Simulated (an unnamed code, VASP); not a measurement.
Two plane-wave programs on C

INCAR

```
SYSTEM = C
PREC = Accurate
ENCUT = 520
EDIFF = 1E-6
ISMEAR = -1
SIGMA = 0.02
LREAL = .FALSE.
LASPH = .TRUE.
NELM = 100
ALGO = Normal
ISIF = 2
LWAVE = .FALSE.
LCHARG = .FALSE.
NBANDS = 21
```

The input KPOINTS:

```
regular mesh
0
G
  14 14 1
  0 0 0
```

Contents of POSCAR:

```
C
1.0
    2.4973237396      0.0000000000      0.0000000000
   -1.2486618698      2.1627458000      0.0000000000
    0.0000000000      0.0000000000     20.5879000000
C
6
Direct
    0.0000000000      0.0000000000      0.3383905765
    0.3333333333      0.6666666667      0.3384137704
    0.3333333333      0.6666666667      0.4999677221
    0.6666666667      0.3333333333      0.5000312029
    0.6666666667      0.3333333333      0.6615867323
    0.0000000000      0.0000000000      0.6616099946
```

Input for the unnamed code:

```yaml
crystal:
  lattice:
    - [2.4973237396, 0.0, 0.0]
    - [-1.2486618698, 2.1627458, 0.0]
    - [0.0, 0.0, 20.5879]
  atoms:
    - { symbol: C, position: [0.0, 0.0, 0.3383905765] }
    - { symbol: C, position: [0.3333333333, 0.6666666667, 0.3384137704] }
    - { symbol: C, position: [0.3333333333, 0.6666666667, 0.4999677221] }
    - { symbol: C, position: [0.6666666667, 0.3333333333, 0.5000312029] }
    - { symbol: C, position: [0.6666666667, 0.3333333333, 0.6615867323] }
    - { symbol: C, position: [0.0, 0.0, 0.6616099946] }
kpoints:
  mp_grid: { grid: [14, 14, 1] }
scf:
  occupations: { method: fermi_dirac, width: 0.02 }
hamiltonian:
  xc: lda
  pseudopotentials: { kind: paw }
output:
  forces: true
  stress: true
  eigenvalues: true
  core_levels:
    shells: { C: ["1s"] }
    counted_from: conduction_bottom
    add_spin: false
  write_density: true
  write_potential: true
  elf: true
  volumetric_format: npy
```

Alike in both runs: task single point; functional LDA; k mesh 14 × 14 × 1; occupations fermi-dirac, width 0.02 eV; no spin polarisation.

|  | VASP | unnamed code |
| --- | --- | --- |
| version | VASP 6.6.1 | unnamed code |
| potentials or method | VASP PAW LDA potentials, release 64 (C) | PAW with the unnamed code's default frozen-core files, scalar-relativistic |
| plane-wave cutoff (eV) | 520 | 420 |
| valence electrons in the cell | 24 | 24 |

```tsv
	VASP	unnamed code	unnamed code less VASP
gap on the k mesh at the Fermi level (eV)	0.84	0.84	+0.001
```

LDA's correlation is that of Perdew and Zunger in VASP and of Perdew and Wang (1992) in the unnamed code. The unnamed code's warnings: structure snapped to symmetry, xc potential rough in thin density.

Time and hardware:

|  | unnamed code | VASP |
| --- | --- | --- |
| wall time | 10 s | not given |
| run on | 2 threads | 1 core |
| processor | Intel Xeon Platinum 8488C (Sapphire Rapids) | AMD EPYC 7R13 (Zen 3) |
| launch command | `dft run input.yaml --threads 2 --pin off --max-ram 4096MiB --backend cpu --events-out ev --progress --plain --runs-dir out` | `mpirun -np 1 vasp_std > vasp.out` |

Each time is that of a single run on a host shared with other jobs, which can slow it. A time includes anything else that the run computed. The unnamed code was a development build.
